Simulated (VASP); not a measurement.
The system is Zn.

```
Zn
1.0
     2.25295   -1.29970    0.00000
     2.25295    1.29970    0.00000
    -1.58103    0.00000    7.25141
Zn
3
Direct
  0.77802 0.77802 0.33450
  0.22198 0.22198 0.66550
  0.00000 0.00000 0.00000
```

Base run:

| Quantity | Value |
| --- | --- |
| Program | VASP 6.6.1 |
| Functional | r2SCAN |
| Potentials or basis | VASP PAW PBE potentials, release 64 (Zn) |
| Cutoff | 520 eV |
| k mesh | 12 × 12 × 4 |
| Occupations | fermi-dirac, width 0.05 eV |
| Spin | no spin polarisation |

Its results: band gap on the k mesh zero (bands 18 and 19 overlap by 4.47 eV); pressure 2.3 GPa; largest force 0.016 eV/Å.

Task: The run is repeated on the same cell with these changes: functional from r2SCAN to PBE; further incar settings from ALGO = Normal; EDIFF = 1e-06; NBANDS = 25 to ALGO = Fast; EDIFF = 1e-06; NBANDS = 25. What comes out?

Result: Band gap on the k mesh zero (bands 18 and 19 overlap by 4.35 eV); pressure 6.4 GPa; largest force 0.018 eV/Å.

Caveats: the stress differs along the axes, from 0 to 6 GPa (at least some runs); the PAW data sets were made with another functional, which shifts forces and pressure a little (at least some runs); the cell stands under pressure (at least some runs).

Wall time of the runs with 3 atoms in the input: PBE single point, 70 s on one MPI rank of AMD EPYC 9R45 (Zen 5); r2SCAN single point, 3.8 min on one MPI rank of Intel Xeon 6975P-C (Granite Rapids). Launch command: `mpirun -np 1 vasp_std > vasp.out`. Each time covers all that its run computed. The hosts were shared with other jobs.
